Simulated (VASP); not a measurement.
# TeP2 (P4/mmm) in VASP: single point with PBE

Aim: the single point of TeP2 with PBE.

All numbers are computed with VASP 6.6.1; they aren't measurements. Logs are shortened: lines on timing, memory, paths and dates and some standing lists are left out, and cuts for length are marked.

## (1) The cell of the first run

Symmetry: P4/mmm, No. 123, tetragonal system. Conventional cell: a = 3.695 Å, b = 3.695 Å, c = 5.035 Å, α = 90.00°, β = 90.00°, γ = 90.00°. Within 4.0 Å of Te (site symmetry 4/mmm) lie 8 P at 3.01 Å and 4 Te at 3.70 Å. Within 2.7 Å of P (site symmetry 4mm) lie 1 P at 2.07 Å.

## (2) Single point, PBE

File INCAR:

```
PREC = Accurate ; ENCUT = 500
EDIFF = 1E-6 ; ISMEAR = 0
SIGMA = 0.1 ; LREAL = F
LASPH = T ; NELM = 120
ALGO = Normal ; ISIF = 2
LWAVE = F ; LCHARG = F
GGA = PE ; NBANDS = 15
GGA_COMPAT = F
```

File KPOINTS:

```
Automatic mesh
0
Gamma
  12 12 10
```

File POSCAR:

```
TeP2
1.0
    3.6952938399      0.0000000000      0.0000000000
    0.0000000000      3.6952938399      0.0000000000
    0.0000000000      0.0000000000      5.0349563405
Te P
1 2
Direct
    0.0000000000      0.0000000000      0.0000000000
    0.5000000000      0.5000000000      0.2949083858
    0.5000000000      0.5000000000      0.7050916142
```

Potentials or basis: VASP PAW PBE potentials, release 64 (Te, P).

Launch:

```bash
$ cat potpaw_PBE.64/Te/POTCAR potpaw_PBE.64/P/POTCAR > POTCAR
$ mpirun -np 1 vasp_std > vasp.out
```

OUTCAR:

```text
PREC = Accurate
   ENCUT = 500
   EDIFF = 1E-6
   ISMEAR = 0
   LREAL = F
   LASPH = T
   NELM = 120
   ISIF = 2
   GGA = PE

 ion  position               nearest neighbor table
   1  0.000  0.000  0.000-   2 3.01   3 3.01   2 3.01   3 3.01   2 3.01   3 3.01   2 3.01   3 3.01

   2  0.500  0.500  0.295-   3 2.07   1 3.01   1 3.01   1 3.01   1 3.01
   3  0.500  0.500  0.705-   2 2.07   1 3.01   1 3.01   1 3.01   1 3.01

  LATTYP: Found a simple tetragonal cell.
 ALAT       =     3.6952938399
 C/A-ratio  =     1.3625320634

  Lattice vectors:

 A1 = (   3.6952938399,   0.0000000000,   0.0000000000)
 A2 = (   0.0000000000,   3.6952938399,   0.0000000000)
 A3 = (   0.0000000000,   0.0000000000,   5.0349563405)

Analysis of symmetry for initial positions (statically):
=====================================================================
 Subroutine PRICEL returns:
 Original cell was already a primitive cell.

 Routine SETGRP: Setting up the symmetry group for a
 simple tetragonal supercell.

 Subroutine GETGRP returns: Found 16 space group operations
 (whereof 16 operations were pure point group operations)
 out of a pool of 16 trial point group operations.

The static configuration has the point symmetry D_4h.

Analysis of symmetry for dynamics (positions and initial velocities):
=====================================================================
 Subroutine PRICEL returns:
 Original cell was already a primitive cell.

 Routine SETGRP: Setting up the symmetry group for a
 simple tetragonal supercell.

 Subroutine GETGRP returns: Found 16 space group operations
 (whereof 16 operations were pure point group operations)
 out of a pool of 16 trial point group operations.

The dynamic configuration has the point symmetry D_4h.

 Subroutine INISYM returns: Found 16 space group operations
 (whereof 16 operations are pure point group operations),
 and found     1 'primitive' translations

----------------------------------------------------------------------------------------

                                     Primitive cell

  volume of cell :      68.7533

  direct lattice vectors                    reciprocal lattice vectors
     3.695293840  0.000000000  0.000000000     0.270614474  0.000000000  0.000000000
     0.000000000  3.695293840  0.000000000     0.000000000  0.270614474  0.000000000
     0.000000000  0.000000000  5.034956340     0.000000000  0.000000000  0.198611454

  length of vectors
     3.695293840  3.695293840  5.034956340     0.270614474  0.270614474  0.198611454

  position of ions in fractional coordinates (direct lattice)
     0.000000000  0.000000000  0.000000000
     0.500000000  0.500000000  0.294908386
     0.500000000  0.500000000  0.705091614

  ion indices of the primitive-cell ions
   primitive index   ion index
                 1           1
                 2           2
                 3           3

----------------------------------------------------------------------------------------

 KPOINTS: Automatic mesh

Automatic generation of k-mesh.
 Grid dimensions read from file:
 generate k-points for:   12   12   10

 Generating k-lattice:

  Cartesian coordinates                     Fractional coordinates (reciprocal lattice)
     0.022551206  0.000000000  0.000000000     0.083333333  0.000000000  0.000000000
     0.000000000  0.022551206  0.000000000     0.000000000  0.083333333  0.000000000
     0.000000000  0.000000000  0.019861145     0.000000000  0.000000000  0.100000000

  Length of vectors
     0.022551206  0.022551206  0.019861145

  Shift w.r.t. Gamma in fractional coordinates (k-lattice)
     0.000000000  0.000000000  0.000000000

 Subroutine IBZKPT returns following result:
 ===========================================

 Found    168 irreducible k-points:

 Following reciprocal coordinates:
            Coordinates               Weight
  0.000000  0.000000  0.000000      1.000000
  0.083333  0.000000  0.000000      4.000000
  0.166667  0.000000  0.000000      4.000000
  0.250000  0.000000  0.000000      4.000000
  0.333333  0.000000  0.000000      4.000000
  0.416667  0.000000  0.000000      4.000000
[... 16 lines left out ...]
  0.333333  0.333333  0.000000      4.000000
  0.416667  0.333333  0.000000      8.000000
 [... further k-points ...]
   k-points           NKPTS =    168   k-points in BZ     NKDIM =    168   number of bands    NBANDS=     15
   number of dos      NEDOS =    301   number of ions     NIONS =      3
   total plane-waves  NPLWV =  31360
   dimension x,y,z NGX =    28 NGY =   28 NGZ =   40
   dimension x,y,z NGXF=    56 NGYF=   56 NGZF=   80
   ions per type =               1   2
   NGX,Y,Z   is equivalent  to a cutoff of  12.60, 12.60, 13.21 a.u.
   NGXF,Y,Z  is equivalent  to a cutoff of  25.19, 25.19, 26.41 a.u.
 SYSTEM =  unknown system
   PREC   = accura    normal or accurate (medium, high low for compatibility)
   ISTART =      0    job   : 0-new  1-cont  2-samecut
   ICHARG =      2    charge: 1-file 2-atom 10-const
   ISPIN  =      1    spin polarized calculation?
   LNONCOLLINEAR =      F non collinear calculations
   LSORBIT =      F    spin-orbit coupling
   LASPH  =      T    aspherical Exc in radial PAW
   ENCUT  =  500.0 eV  36.75 Ry    6.06 a.u.   6.74  6.74  9.18*2*pi/ulx,y,z
   NELM   =    120;   NELMIN=  2; NELMDL= -5     # of ELM steps
   EDIFF  = 0.1E-05   stopping-criterion for ELM
   LREAL  =      F    real-space projection
   EDIFFG = 0.1E-04   stopping-criterion for IOM
   NSW    =      0    number of steps for IOM
   IBRION =     -1    ionic relax: 0-MD 1-quasi-New 2-CG
   NFREE  =      0    steps in history (QN), initial steepest desc. (CG)
   ISIF   =      2    stress and relaxation
   ISYM   =      2    0-nonsym 1-usesym 2-fastsym
   POTIM  = 0.5000    time-step for ionic-motion
   TEBEG  =    0.0;   TEEND  =   0.0 temperature during run
   PSTRESS=    0.0 pullay stress
   NELECT =      16.0000    total number of electrons
   NUPDOWN=      -1.0000    fix difference up-down
   EMIN   =  10.00;   EMAX   =-10.00  energy-range for DOS
   EFERMI =   0.00;   METHOD = LEGACY
   ISMEAR =     0;   SIGMA  =   0.10  broadening in eV -4-tet -1-fermi 0-gaus
   EFERMI_NEDOS =   21; number of points for ismear=-14 and -15
   IALGO  =     38    algorithm
   IMIX   =      4    mixing-type and parameters
     AMIX     =   0.40;   BMIX     =  1.00
     AMIX_MAG =   1.60;   BMIX_MAG =  1.00
  volume/ion in A,a.u.               =      22.92       154.66
  Fermi-wavevector in a.u.,A,eV,Ry     =   1.006971  1.902899 13.796178  1.013990
  Thomas-Fermi vector in A             =   2.139747
   LORBIT       =      0    0 simple, 1 ext, 2 COOP (PROOUT), +10 PAW based schemes
   GGA     = PE    functional components
   LHFCALC =     F    Hartree Fock is set to
   AEXX    =    0.0000 exact exchange contribution
   IVDW    =     0    specifies the selected vdW correction
   LEPSILON=     F    determine dielectric tensor
   LRPA    =     F    only Hartree local field effects (RPA)
 non-spin polarized calculation
 Gauss-broadening in eV      SIGMA  =   0.10
  energy-cutoff  :      500.00
  volume of cell :       68.75
 maximum number of plane-waves:      1776
 NGX is ok and might be reduce to    28

 number of electron      16.0000001 magnetization

 Free energy of the ion-electron system (eV)
  ---------------------------------------------------
  ext. energy  EPLUGINS =         0.00000000
  ---------------------------------------------------
  free energy    TOTEN  =       -12.30263384 eV

  energy without entropy =      -12.29339242  energy(sigma->0) =      -12.29801313

 E-fermi :   6.4723     XC(G=0):  -9.8036

 val. band max:        6.4698461546   @ k =   0.3333   0.0833   0.2000
 cond. band min:       6.4739947534   @ k =   0.4167   0.2500   0.5000
 fundamental gap:      0.0041485989
 Fermi energy:         6.4723191425

 k-point     1 :       0.0000    0.0000    0.0000
  band No.  band energies     occupation
      1      -7.8156      2.00000
      2      -3.8136      2.00000
      3      -1.8914      2.00000
      4       3.0282      2.00000
      5       3.2481      2.00000
      6       3.2481      2.00000
      7       6.7812      0.00001
      8       8.0775      0.00000
      9       8.0775      0.00000
     10       8.2298      0.00000
     11       8.2298      0.00000
     12       9.5017      0.00000
     13      10.3806      0.00000
     14      14.1898      0.00000
     15      14.4012      0.00000

 k-point     2 :       0.0833    0.0000    0.0000
  band No.  band energies     occupation
      1      -7.7529      2.00000
      2      -3.8429      2.00000
      3      -1.8358      2.00000
      4       2.2598      2.00000
      5       3.3133      2.00000
      6       3.8610      2.00000
      7       6.2547      1.99791
      8       7.9243      0.00000
      9       8.1052      0.00000
     10       8.1574      0.00000
     11       8.4862      0.00000
     12       9.8380      0.00000
     13      10.6429      0.00000
     14      14.2185      0.00000
     15      14.6291      0.00000

 k-point     3 :       0.1667    0.0000    0.0000
  band No.  band energies     occupation
      1      -7.5667      2.00000
      2      -3.9486      2.00000
      3      -1.6736      2.00000
      4       1.4095      2.00000
      5       3.5068      2.00000
      6       4.2843      2.00000
      7       5.3350      2.00000
      8       7.3795      0.00000
      9       7.9273      0.00000
     10       8.1835      0.00000
     11       9.0988      0.00000
     12      10.7019      0.00000
     13      11.1831      0.00000
     14      14.0364      0.00000
     15      14.1811      0.00000

 k-point     4 :       0.2500    0.0000    0.0000
  band No.  band energies     occupation
      1      -7.2637      2.00000
      2      -4.1741      2.00000
      3      -1.4208      2.00000
      4       0.7228      2.00000
      5       3.8207      2.00000
      6       4.3605      2.00000
      7       4.3956      2.00000
      8       7.0160      0.00000
      9       7.5249      0.00000
     10       8.2968      0.00000
     11       9.6502      0.00000
     12      11.2751      0.00000
     13      12.2782      0.00000
     14      13.3367      0.00000
     15      13.5173      0.00000
[... 307 lines left out ...]
 k-point    22 :       0.5000    0.2500    0.0000
  band No.  band energies     occupation
      1      -5.7832      2.00000
      2      -4.8949      2.00000
      3      -0.4328      2.00000
      4       0.2318      2.00000
      5       1.9610      2.00000
      6       2.7453      2.00000
      7       3.3704      2.00000
      8       6.0164      2.00000
      9       6.9774      0.00000
     10       7.3901      0.00000
     11       8.3008      0.00000
     12      12.6865      0.00000
     13      13.6340      0.00000
     14      14.4659      0.00000
     15      14.8552      0.00000

 k-point    23 :       0.3333    0.3333    0.0000
  band No.  band energies     occupation
      1      -6.0748      2.00000
      2      -4.4511      2.00000
      3      -0.5309      2.00000
      4       0.8061      2.00000
      5       0.8712      2.00000
      6       2.8415      2.00000
      7       3.9714      2.00000
      8       6.1973      1.99990
      9       6.6873      0.00237
     10       6.8096      0.00000
     11       8.3577      0.00000
     12      12.2546      0.00000
     13      14.1910      0.00000
     14      14.8409      0.00000
     15      15.6072      0.00000

 k-point    24 :       0.4167    0.3333    0.0000
  band No.  band energies     occupation
      1      -5.7651      2.00000
      2      -4.5393      2.00000
      3      -0.3466      2.00000
      4       0.4318      2.00000
      5       1.0387      2.00000
      6       2.3104      2.00000
      7       3.9161      2.00000
      8       6.2013      1.99987
      9       6.3462      1.92555
     10       6.8904      0.00000
     11       7.6422      0.00000
     12      12.1086      0.00000
     13      14.6630      0.00000
     14      14.9105      0.00000
     15      15.9645      0.00000

 [... further k-points ...]

------------------------ aborting loop because EDIFF is reached ----------------------------------------

  FORCE on cell =-STRESS in cart. coord.  units (eV):
  Direction    XX          YY          ZZ          XY          YZ          ZX
  --------------------------------------------------------------------------------------
  -------------------------------------------------------------------------------------
  Total       -0.0327909     -0.0327909     -0.1387964      0.0000000     -0.0000000      0.0000000
  in kB       -0.7641356     -0.7641356     -3.2344095      0.0000000     -0.0000000      0.0000000
  external PRESSURE =      -1.5875602 kB  Pullay stress =       0.0000000 kB

 VOLUME and BASIS-vectors are now :
 -----------------------------------------------------------------------------
  energy-cutoff  :      500.00
  volume of cell :       68.75
      direct lattice vectors                 reciprocal lattice vectors
     3.695293840  0.000000000  0.000000000     0.270614474  0.000000000  0.000000000
     0.000000000  3.695293840  0.000000000     0.000000000  0.270614474  0.000000000
     0.000000000  0.000000000  5.034956340     0.000000000  0.000000000  0.198611454

 POSITION                                       TOTAL-FORCE (eV/Angst)
 -----------------------------------------------------------------------------------
      0.00000      0.00000      0.00000         0.000000      0.000000      0.000000
      1.84765      1.84765      1.48485         0.000000      0.000000      0.047964
      1.84765      1.84765      3.55011         0.000000      0.000000     -0.047964
 -----------------------------------------------------------------------------------
    total drift:                               -0.000000      0.000000      0.000000

  FREE ENERGIE OF THE ION-ELECTRON SYSTEM (eV)
  ---------------------------------------------------
  free  energy   TOTEN  =       -12.3026338368 eV

  energy  without entropy=      -12.2933924152  energy(sigma->0) =      -12.29801313
```

It took 2.2 min on 1 thread of Intel Xeon 8481C, shared host; peak memory 0.29 GiB.

What came out:

| Item | Value |
| --- | --- |
| Free energy | -12.3026 eV |
| Pressure | -0.2 GPa |
| Largest force | 0.048 eV/Å |
| Band gap on the k mesh | zero (bands 8 and 9 overlap by 3.69 eV) |

Forces on the atoms (eV/Å):
```
Te   0.000  0.000  0.000
P    0.000  0.000  0.048
P    0.000  0.000 -0.048
```

Stress tensor (GPa, compression positive):
```
-0.08  0.00  0.00
 0.00 -0.08  0.00
 0.00  0.00 -0.32
```

Levels at points of the mesh, in eV from the Fermi level:
| k point | band 4 | band 5 | band 6 | band 7 | band 8 | band 9 | band 10 | band 11 | band 12 | band 13 |
| --- | --- | --- | --- | --- | --- | --- | --- | --- | --- | --- |
| (0.00, 0.00, 0.00) | -3.44 | -3.22 | -3.22 | 0.31 | 1.61 | 1.61 | 1.76 | 1.76 | 3.03 | 3.91 |
| (0.50, 0.00, 0.00) | -6.46 | -3.75 | -2.68 | -1.48 | -0.40 | 0.66 | 2.08 | 4.14 | 4.25 | 6.34 |
| (0.50, 0.50, 0.00) | -6.19 | -6.19 | -4.82 | -1.58 | -0.69 | -0.69 | -0.02 | -0.02 | 4.76 | 8.55 |
| (0.00, 0.00, 0.50) | -3.60 | -2.43 | -2.43 | -1.30 | -1.30 | 0.86 | 1.92 | 3.82 | 4.59 | 4.59 |
| (0.50, 0.00, 0.50) | -5.48 | -1.61 | -0.87 | -0.69 | -0.28 | 0.53 | 0.70 | 1.48 | 3.18 | 5.63 |
| (0.50, 0.50, 0.50) | -5.54 | -5.54 | -3.59 | -3.59 | -2.31 | -1.10 | 3.11 | 4.33 | 4.33 | 7.98 |

Caveat: spin-orbit coupling is left out, which moves the levels of the heavy elements.
